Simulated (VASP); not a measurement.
# ScAl3N3 (Pm-3m) in VASP: notebook, part 2 of 2

VASP 6.6.1.

## 4. Relaxation of cell and atoms, PBE

This run uses another cell than the first one, of 14.13 Å³/atom.

INCAR reads:

```
SYSTEM = ScAl3N3
PREC = Accurate
ENCUT = 600
EDIFF = 1E-7
ISMEAR = 0
SIGMA = 0.2
LREAL = .False.
LASPH = .True.
NELM = 120
ALGO = Normal
ISIF = 3
LWAVE = .False.
LCHARG = .False.
GGA = PE
IBRION = 2
NSW = 36
EDIFFG = -0.08
GGA_COMPAT = .False.
NELMIN = 4
```

KPOINTS reads:

```
Automatic mesh
0
Gamma
  4 4 4
  0 0 0
```

POSCAR reads:

```
ScAl3N3
1.0
    4.6244891300      0.0000000000      0.0000000000
    0.0000000000      4.6244891300      0.0000000000
    0.0000000000      0.0000000000      4.6244891300
Sc Al N
1 3 3
Direct
    0.0000000000      0.0000000000      0.0000000000
    0.5000000000      0.0000000000      0.0000000000
    0.0000000000      0.5000000000      0.0000000000
    0.0000000000      0.0000000000      0.5000000000
    0.0000000000      0.5000000000      0.5000000000
    0.5000000000      0.0000000000      0.5000000000
    0.5000000000      0.5000000000      0.0000000000
```

Potentials or basis: VASP PAW PBE potentials, release 64 (Sc_sv, Al, N).

On the command line:

```console
> cat potpaw_PBE.64/Sc_sv/POTCAR potpaw_PBE.64/Al/POTCAR potpaw_PBE.64/N/POTCAR > POTCAR
> mpirun -np 1 vasp_std > vasp.out
```

OUTCAR:

```text
SYSTEM = ScAl3N3
   PREC = Accurate
   ENCUT = 600
   EDIFF = 1E-7
   ISMEAR = 0
   LREAL = .False.
   LASPH = .True.
   NELM = 120
   ISIF = 3
   GGA = PE
   IBRION = 2
   NSW = 36
   EDIFFG = -0.08
   NELMIN = 4

 ion  position               nearest neighbor table
   1  0.000  0.000  0.000-   2 2.31   3 2.31   4 2.31   4 2.31   3 2.31   2 2.31
   2  0.500  0.000  0.000-   1 2.31   6 2.31   7 2.31   6 2.31   7 2.31   1 2.31   3 3.27   3 3.27
                             4 3.27   4 3.27   3 3.27   4 3.27   4 3.27   3 3.27
   3  0.000  0.500  0.000-   1 2.31   5 2.31   7 2.31   5 2.31   1 2.31   7 2.31   2 3.27   4 3.27
                             2 3.27   4 3.27   4 3.27   2 3.27   4 3.27   2 3.27
   4  0.000  0.000  0.500-   1 2.31   5 2.31   6 2.31   1 2.31   5 2.31   6 2.31   2 3.27   3 3.27
                             3 3.27   3 3.27   3 3.27   2 3.27   2 3.27   2 3.27
   5  0.000  0.500  0.500-   3 2.31   4 2.31   3 2.31   4 2.31
   6  0.500  0.000  0.500-   2 2.31   4 2.31   2 2.31   4 2.31
   7  0.500  0.500  0.000-   2 2.31   3 2.31   2 2.31   3 2.31

  LATTYP: Found a simple cubic cell.
 ALAT       =     4.6244891300

  Lattice vectors:

 A1 = (   4.6244891300,   0.0000000000,   0.0000000000)
 A2 = (   0.0000000000,   4.6244891300,   0.0000000000)
 A3 = (   0.0000000000,   0.0000000000,   4.6244891300)

Analysis of symmetry for initial positions (statically):
=====================================================================
 Subroutine PRICEL returns:
 Original cell was already a primitive cell.

 Routine SETGRP: Setting up the symmetry group for a
 simple cubic supercell.
[... 152 lines left out ...]
   NGX = 19   NGY = 19   NGZ = 19

--------------------------------------- Ionic step        1  -------------------------------------------

 number of electron      35.0000000 magnetization

 Free energy of the ion-electron system (eV)
  ---------------------------------------------------
  ext. energy  EPLUGINS =         0.00000000
  ---------------------------------------------------
  free energy    TOTEN  =       -29.58519782 eV

  energy without entropy =      -29.40408128  energy(sigma->0) =      -29.49463955

 E-fermi :   4.7790     XC(G=0): -10.1863

 val. band max:        4.7661412638   @ k =   0.5000   0.2500   0.2500
 cond. band min:       4.8429386921   @ k =   0.2500   0.2500   0.0000
 fundamental gap:      0.0767974282
 Fermi energy:         4.7789993973

 k-point     1 :       0.0000    0.0000    0.0000
  band No.  band energies     occupation
      1     -43.3964      2.00000
      2     -22.3788      2.00000
      3     -22.3788      2.00000
      4     -22.3788      2.00000
      5      -9.2816      2.00000
      6      -7.7800      2.00000
[... 310 lines left out ...]
--------------------------------------- Ionic step        3  -------------------------------------------

 number of electron      35.0000000 magnetization

 Free energy of the ion-electron system (eV)
  ---------------------------------------------------
  ext. energy  EPLUGINS =         0.00000000
  ---------------------------------------------------
  free energy    TOTEN  =       -29.73481073 eV

  energy without entropy =      -29.53338757  energy(sigma->0) =      -29.63409915

 E-fermi :   3.9948     XC(G=0):  -9.8167

 val. band max:        3.9935145524   @ k =   0.5000   0.5000   0.2500
 cond. band min:       3.9962217896   @ k =   0.2500   0.2500   0.2500
 fundamental gap:      0.0027072372
 Fermi energy:         3.9948424072

 k-point     1 :       0.0000    0.0000    0.0000
  band No.  band energies     occupation
      1     -44.3107      2.00000
      2     -23.2308      2.00000
      3     -23.2308      2.00000
      4     -23.2308      2.00000
      5      -9.6280      2.00000
      6      -8.3801      2.00000
[... 263 lines left out ...]
  FREE ENERGIE OF THE ION-ELECTRON SYSTEM (eV)
  ---------------------------------------------------
  free  energy   TOTEN  =       -29.7348107332 eV

  energy  without entropy=      -29.5333875655  energy(sigma->0) =      -29.63409915

 reached required accuracy - stopping structural energy minimisation
```

Wall time 3.4 min (1 thread of Intel Xeon 8259CL, shared host); peak memory 0.26 GiB.

What came out:

```
Free energy                           : -29.7348 eV
Relaxed volume                        : 15.45 Å³/atom
Relaxed cell                          : a = 4.764 Å, b = 4.764 Å, c = 4.764 Å, α = 90.00°, β = 90.00°, γ = 90.00°
Space group after relaxing (to 0.1 Å) : Pm-3m (No. 221)
Energy gained by relaxing             : 21.4 meV/atom
Ionic steps                           : 3
Pressure after relaxing               : -0.1 GPa
Band gap on the k mesh                : zero (an odd number of electrons rules out a gap without spin polarisation)
```

Step by step:
| step | energy change (eV) | largest force (eV/Å) | pressure (GPa) | volume (Å³) |
| --- | --- | --- | --- | --- |
| 1 | 0.0000 | 0.0000 | 5.70 | 98.90 |
| 2 | -0.1448 | 0.0000 | 0.90 | 106.27 |
| 3 | -0.1496 | 0.0000 | -0.06 | 108.13 |

Final structure:
```
Sc Al N
1.0
     4.76417    0.00000    0.00000
     0.00000    4.76417    0.00000
     0.00000    0.00000    4.76417
Sc Al N
1 3 3
Direct
  0.00000 0.00000 0.00000
  0.50000 0.00000 0.00000
  0.00000 0.50000 0.00000
  0.00000 0.00000 0.50000
  0.00000 0.50000 0.50000
  0.50000 0.00000 0.50000
  0.50000 0.50000 0.00000
```

## 5. The runs side by side

| cell | gap on the mesh (eV) | pressure (GPa) | relaxed volume (Å³/atom) |
| --- | --- | --- | --- |
| relaxed from a = 4.603 Å, 7 atoms, atomic positions A | none | -0.1 | 15.45 |
| relaxed from a = 4.616 Å, 7 atoms, atomic positions B | none | 0.2 | 11.25 |
| relaxed from a = 4.624 Å, 7 atoms, atomic positions A | none | -0.1 | 15.45 |

Alike in all rows: task relaxation of cell and atoms; level PBE; potentials or basis VASP PAW PBE potentials, release 64 (Sc_sv, Al, N); no spin polarisation; k mesh 4 × 4 × 4; cutoff (eV) 600; smearing gaussian 0.2 eV.

Caveats: the volume moved by over 15 % at a fixed basis, so the end points are rough (at least some runs).

Total energies depend on the potentials used, so only differences within one code and one set of settings carry meaning.

The gap in the log of VASP goes by the Fermi energy; the results here count the filled bands.